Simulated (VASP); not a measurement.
# AlCo in VASP: a series of runs, part 2 of 2

VASP 6.6.1. The steps go on from the part before.

**3. Single point, LDA**

The input, INCAR:

```
ALGO = Normal ; DIPOL = 0.5 0.5 0.500
EDIFF = 1E-6 ; ENCUT = 520
IDIPOL = 3 ; ISIF = 2
ISMEAR = -1 ; LASPH = T
LCHARG = T ; LDIPOL = T
LELF = T ; LREAL = F
LVACPOTAV = T ; LVHAR = T
LWAVE = F ; NBANDS = 27
NELM = 100 ; PREC = Accurate
SIGMA = 0.05
```

The input, KPOINTS:

```
k-points
0
Gamma
  15 10 1
```

The input, POSCAR:

```
AlCo
1.0
    2.7937509608      0.0000000000      0.0000000000
    0.0000000000      3.9509604987      0.0000000000
    0.0000000000      0.0000000000     19.9510000000
Co Al
3 3
Direct
    0.7500000000      0.2500000000      0.4051375190
    0.7500000000      0.7500000000      0.4999999923
    0.7500000000      0.2500000000      0.5948624874
    0.2500000000      0.7500000000      0.3967282897
    0.2500000000      0.2500000000      0.4999999947
    0.2500000000      0.7500000000      0.6032717169
```

Potentials or basis: VASP PAW LDA potentials, release 64 (Co, Al).

On the command line:

```
cat potpaw_LDA.64/Co/POTCAR potpaw_LDA.64/Al/POTCAR > POTCAR
mpirun -np 1 vasp_std > vasp.out
```

OUTCAR:

```text
EDIFF = 1E-6
   ENCUT = 520
   ISIF = 2
   ISMEAR = -1
   LASPH = T
   LREAL = F
   NELM = 100
   PREC = Accurate

 ion  position               nearest neighbor table
   1  0.750  0.250  0.405-   5 2.35   5 2.35   4 2.43   4 2.43   4 2.43   4 2.43   2 2.74   2 2.74

   2  0.750  0.750  0.500-   5 2.42   5 2.42   5 2.42   5 2.42   4 2.49   4 2.49   6 2.49   6 2.49
                             1 2.74   1 2.74   3 2.74   3 2.74
   3  0.750  0.250  0.595-   5 2.35   5 2.35   6 2.43   6 2.43   6 2.43   6 2.43   2 2.74   2 2.74

   4  0.250  0.750  0.397-   1 2.43   1 2.43   1 2.43   1 2.43   2 2.49   2 2.49   5 2.85   5 2.85

   5  0.250  0.250  0.500-   1 2.35   1 2.35   3 2.35   3 2.35   2 2.42   2 2.42   2 2.42   2 2.42
                             4 2.85   4 2.85   6 2.85   6 2.85
   6  0.250  0.750  0.603-   3 2.43   3 2.43   3 2.43   3 2.43   2 2.49   2 2.49   5 2.85   5 2.85

  LATTYP: Found a simple orthorhombic cell.
 ALAT       =     2.7937509608
 B/A-ratio  =     1.4142135624
 C/A-ratio  =     7.1412950832

  Lattice vectors:

 A1 = (   2.7937509608,   0.0000000000,   0.0000000000)
 A2 = (   0.0000000000,   3.9509604987,   0.0000000000)
 A3 = (   0.0000000000,   0.0000000000,  19.9510000000)

Analysis of symmetry for initial positions (statically):
=====================================================================
 Subroutine PRICEL returns:
 Original cell was already a primitive cell.

 Routine SETGRP: Setting up the symmetry group for a
 simple orthorhombic supercell.

 Subroutine GETGRP returns: Found  8 space group operations
 (whereof  2 operations were pure point group operations)
 out of a pool of  8 trial point group operations.

The static configuration has the point symmetry C_1h.
 The point group associated with its full space group is D_2h.

Analysis of symmetry for dynamics (positions and initial velocities):
=====================================================================
 Subroutine PRICEL returns:
 Original cell was already a primitive cell.

 Routine SETGRP: Setting up the symmetry group for a
 simple orthorhombic supercell.

[... 142 lines left out ...]
   LEPSILON=     F    determine dielectric tensor
   LRPA    =     F    only Hartree local field effects (RPA)
 non-spin polarized calculation
  energy-cutoff  :      520.00
  volume of cell :      220.22
 maximum number of plane-waves:      5978
 NGX is ok and might be reduce to    24

 dipolmoment           0.000000      0.000000     -0.000000 electrons x Angstroem

 number of electron      35.9999995 magnetization

 dipolmoment           0.000000      0.000000      0.000001 electrons x Angstroem

 Free energy of the ion-electron system (eV)
  ---------------------------------------------------
  ext. energy  EPLUGINS =         0.00000000
  ---------------------------------------------------
  free energy    TOTEN  =       -37.60125236 eV

  energy without entropy =      -37.56099303  energy(sigma->0) =      -37.58112269

 E-fermi :  -0.2879     XC(G=0):  -4.9098

 val. band max:       -0.2922719881   @ k =   0.1333   0.5000   0.0000
 cond. band min:      -0.2852841720   @ k =   0.3333   0.0000   0.0000
 fundamental gap:      0.0069878161
 Fermi energy:        -0.2878812474

 k-point     1 :       0.0000    0.0000    0.0000
  band No.  band energies     occupation
      1     -10.3584      2.00000
      2      -8.2057      2.00000
      3      -5.7920      2.00000
      4      -3.3106      2.00000
      5      -2.8810      2.00000
      6      -2.7924      2.00000
[... 709 lines left out ...]
     26       4.7226      0.00000
     27       5.9932      0.00000

 [... further k-points ...]

------------------------ aborting loop because EDIFF is reached ----------------------------------------

  FORCE on cell =-STRESS in cart. coord.  units (eV):
  Direction    XX          YY          ZZ          XY          YZ          ZX
  --------------------------------------------------------------------------------------
  -------------------------------------------------------------------------------------
  Total       -5.2966543     -3.3719110      0.0843787      0.0000000      0.0000000      0.0000000
  in kB      -38.5351599    -24.5319254      0.6138867      0.0000000      0.0000000      0.0000000
  external PRESSURE =     -20.8177329 kB  Pullay stress =       0.0000000 kB

 VOLUME and BASIS-vectors are now :
 -----------------------------------------------------------------------------
  energy-cutoff  :      520.00
  volume of cell :      220.22
      direct lattice vectors                 reciprocal lattice vectors
     2.793750961  0.000000000  0.000000000     0.357941711  0.000000000  0.000000000
     0.000000000  3.950960499  0.000000000     0.000000000  0.253103011  0.000000000
     0.000000000  0.000000000 19.951000000     0.000000000  0.000000000  0.050122801

 POSITION                                       TOTAL-FORCE (eV/Angst)
 -----------------------------------------------------------------------------------
      2.09531      0.98774      8.08290         0.000000      0.000000     -0.026776
      2.09531      2.96322      9.97550        -0.000000     -0.000000      0.000000
      2.09531      0.98774     11.86810         0.000000     -0.000000      0.026776
      0.69844      2.96322      7.91513        -0.000000      0.000000      0.002727
      0.69844      0.98774      9.97550        -0.000000     -0.000000      0.000000
      0.69844      2.96322     12.03587        -0.000000     -0.000000     -0.002727
 -----------------------------------------------------------------------------------
    total drift:                                0.000000      0.000000      0.000098

  FREE ENERGIE OF THE ION-ELECTRON SYSTEM (eV)
  ---------------------------------------------------
  free  energy   TOTEN  =       -37.6012523625 eV

  energy  without entropy=      -37.5609930272  energy(sigma->0) =      -37.58112269

 vacuum level on the upper side and lower side of the slab         4.793         4.793
```

stdout:

```text
POSCAR found type information on POSCAR CoAl
 POSCAR found :  2 types and       6 ions
 scaLAPACK will be used
 LDA part: xc-table for (Slater(with rela. corr.)+CA(PZ))
 , standard interpolation
 POSCAR, INCAR and KPOINTS ok, starting setup
 FFT: planning ... GRIDC
 FFT: planning ... GRID_SOFT
 FFT: planning ... GRID
 WAVECAR not read
 entering main loop
 -----------------------------------------------------------------------------
|                                                                             |
|           W    W    AA    RRRRR   N    N  II  N    N   GGGG   !!!           |
|           W    W   A  A   R    R  NN   N  II  NN   N  G    G  !!!           |
|           W    W  A    A  R    R  N N  N  II  N N  N  G       !!!           |
|           W WW W  AAAAAA  RRRRR   N  N N  II  N  N N  G  GGG   !            |
|           WW  WW  A    A  R   R   N   NN  II  N   NN  G    G                |
|           W    W  A    A  R    R  N    N  II  N    N   GGGG   !!!           |
|                                                                             |
|     Did not find any points to average over, which means that no vacuum     |
|     field-free region was found. Please increase the size of  your cell     |
|     in the dimension of the dipole correction to obtain accurate            |
|     workfunction values.                                                    |
|                                                                             |
 -----------------------------------------------------------------------------
```

It took 4.7 min on 1 thread of Intel Xeon Platinum 8488C (Sapphire Rapids), shared host; peak memory 0.41 GiB.

Results:

```yaml
Free_energy: -37.6013 eV
Largest_force: 0.027 eV/Å
Band_gap_on_the_k_mesh: zero (bands 18 and 19 overlap by 1.07 eV)
```

Forces on the atoms (eV/Å):
```
Co   0.000  0.000 -0.027
Co   0.000  0.000  0.000
Co   0.000  0.000  0.027
Al   0.000  0.000  0.003
Al   0.000  0.000  0.000
Al   0.000  0.000 -0.003
```

Caveat: the run has no spin polarisation. Spin polarisation is off, so any magnetic state and its effect on volume and gap are missing.

The gap in the log of VASP goes by the Fermi energy; the results here count the filled bands.